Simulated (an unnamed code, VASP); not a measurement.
**GaN in VASP and in the unnamed code**

```
Ga N
1.0
     3.21819    0.00000    0.00000
     0.00000    5.24283    0.00000
     0.00000    0.00000   19.71600
Ga N
4 4
Direct
  0.00000 0.06165 0.40576
  0.50000 0.56165 0.45288
  0.50000 0.06165 0.54712
  0.00000 0.56165 0.59424
  0.00000 0.43835 0.40576
  0.50000 0.93835 0.45288
  0.50000 0.43835 0.54712
  0.00000 0.93835 0.59424
```

Alike in both runs: task relaxation of the atoms; functional PBE; k mesh 8 × 5 × 1; occupations fermi-dirac, width 0.02 eV; no spin polarisation.

```csv
,VASP,unnamed code
version,VASP 6.6.1,unnamed code
potentials or method,"VASP PAW PBE potentials, release 64 (Ga_d, N)","PAW with the unnamed code's default frozen-core files, scalar-relativistic"
plane-wave cutoff (eV),520,420
valence electrons in the cell,72,72
```

```csv
,VASP,unnamed code,unnamed code less VASP
"gap on the k mesh at the Fermi level, each at its own relaxed structure (eV)",1.80,1.80,+0.001
```

The unnamed code's warnings: stress scf threshold loose.

Time and hardware:

- unnamed code: 41 s of wall time on 3 threads of an Intel Xeon Platinum 8488C (Sapphire Rapids), started by `dft run input.yaml --threads 3 --pin off --max-ram 8192MiB --backend cpu --events-out ev --progress --plain --runs-dir out`.

Each time is that of a single run on a shared host, so it is rough. The unnamed code's time covers its whole relaxation, of 7 steps. The unnamed code was a development build. These times show the scale of the cost.
